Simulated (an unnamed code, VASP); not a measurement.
## Two plane-wave programs on Co

```
Co
1.0
     3.91574    0.00000    0.00000
    -1.95787    3.39113    0.00000
     0.00000    0.00000    2.39719
Co
3
Direct
  0.00000 0.00000 0.00000
  0.33333 0.66667 0.50000
  0.66667 0.33333 0.50000
```

Alike in both runs: task single point; functional LDA; k mesh 11 × 11 × 15; occupations fermi-dirac, width 0.1 eV; no spin polarisation.

```csv
,VASP,unnamed code
version,VASP 6.6.1,unnamed code
potentials or method,"VASP PAW LDA potentials, release 64 (Co), cutoff 600 eV","plane waves (420 eV) with PAW, scalar-relativistic"
valence electrons in the cell,27,51
```

|  | VASP | unnamed code | unnamed code less VASP |
| --- | --- | --- | --- |
| pressure (GPa) | -19.3 | -19.0 | +0.35 |
| traceless stress, the component that is largest in VASP (GPa) | 1.04 | 1.07 | +0.031 |

LDA's correlation is that of Perdew and Zunger in VASP and of Perdew and Wang (1992) in the unnamed code. VASP's potentials hold 27 valence electrons a cell and the unnamed code's 51, so a difference there can come from the potentials and not from the codes.

How long it took:

- unnamed code: 2.5 s of wall time on 2 threads of an Arm Neoverse V2.

Each run was timed once on a host shared with other jobs, which can slow it. A run may also have computed things that aren't shown. The unnamed code was a development build. These times show the scale of the cost.
